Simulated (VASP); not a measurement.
Input of a VASP 6.6.1 run:

The input INCAR:

```
SYSTEM = HoSiI4
  PREC = Accurate
  ENCUT = 500
  EDIFF = 1E-6
  ISMEAR = 0
  SIGMA = 0.2
  LREAL = .FALSE.
  LASPH = .TRUE.
  NELM = 200
  ALGO = Normal
  ISIF = 2
  LWAVE = .FALSE.
  LCHARG = .TRUE.
  GGA = PE
  LELF = .TRUE.
  LVHAR = .TRUE.
  NBANDS = 30
  GGA_COMPAT = .FALSE.
  LMAXMIX = 6
```

KPOINTS

```
regular mesh
0
G
  3 3 3
  0 0 0
```

POSCAR

```
HoSiI4
1.0
    4.1884721051     -4.4299589052      0.0000000000
    4.1884721051      4.4299589052      0.0000000000
    0.0000000000      0.0000000000      6.4023219045
Ho Si I
1 1 4
Direct
    0.0000000000      0.0000000000      0.5000000000
    0.5000000000      0.5000000000      0.0000000000
    0.1882883827      0.8117116173      0.0000000000
    0.8117116173      0.1882883827      0.0000000000
    0.0000000000      0.5000000000      0.5000000000
    0.5000000000      0.0000000000      0.5000000000
```

Potentials or basis: VASP PAW PBE potentials, release 64 (Ho_3, Si, I), 4f in core.

Run with:

```console
$ cat potpaw_PBE.64/Ho_3/POTCAR potpaw_PBE.64/Si/POTCAR potpaw_PBE.64/I/POTCAR > POTCAR
$ mpirun -np 1 vasp_std > vasp.out
```

(1) Predict the band gap on the k mesh.

(2) What does it give for the pressure?

(3) Predict the largest force.

Answers

(1) zero (an odd number of electrons rules out a gap without spin polarisation).

(2) 0.3 GPa.

(3) 0.047 eV/Å.

Caveat: spin-orbit coupling is left out, which moves the levels of the heavy elements; the 4f electrons are frozen in the core, so they carry no moment and show no levels; an odd number of electrons without spin polarisation forces a metal; a magnetic or distorted state may lie lower; the run has no spin polarisation.

The PBE single point behind this (6 atoms in its input) took 39 s of wall time on one MPI rank of Intel Xeon 6975P-C (Granite Rapids). The host was shared with other jobs, which can slow a run.
